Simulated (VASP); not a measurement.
Write the native input for VASP 6.6.1 that does the following.

- Task: single point
- Functional: LDA
- Potentials or basis: VASP PAW LDA potentials, release 64 (Ti_sv, N)
- Cutoff: 600 eV
- k mesh: 20 × 20 × 20
- Occupations: gaussian, width 0.1 eV
- Spin: no spin polarisation
- Dipole correction: no
- Further INCAR settings: ALGO = Normal; EDIFF = 1e-06; NBANDS = 16

The structure of TiN lies in POSCAR:

```
TiN
1.0
    0.0000000000      2.0615907338      2.0615907338
    2.0615907338      0.0000000000      2.0615907338
    2.0615907338      2.0615907338      0.0000000000
Ti N
1 1
Direct
    0.0000000000      0.0000000000      0.0000000000
    0.5000000000      0.5000000000      0.5000000000
```

The input as run:

INCAR

```
SYSTEM = TiN
ALGO = Normal ; EDIFF = 1E-6
ENCUT = 600 ; GGA = CA
GGA_COMPAT = .FALSE. ; ISIF = 2
ISMEAR = 0 ; LASPH = .TRUE.
LCHARG = .FALSE. ; LREAL = .FALSE.
LWAVE = .FALSE. ; NBANDS = 16
NELM = 120 ; PREC = Accurate
SIGMA = 0.1
```

KPOINTS

```
k-points
0
G
  20 20 20
  0 0 0
```

Potentials or basis: VASP PAW LDA potentials, release 64 (Ti_sv, N).

Command:

```bash
$ cat potpaw_LDA.64/Ti_sv/POTCAR potpaw_LDA.64/N/POTCAR > POTCAR
$ mpirun -np 1 vasp_std > vasp.out
```

It gave:

```yaml
Pressure: 13.1 GPa
Band_gap_on_the_k_mesh: zero (an odd number of electrons rules out a gap without spin polarisation)
```

Caveat: the cell stands under pressure; an odd number of electrons without spin polarisation forces a metal; a magnetic or distorted state may lie lower.

Wall time 64 s on 1 thread of Intel Xeon 8481C (shared host), peak memory 0.2 GiB.
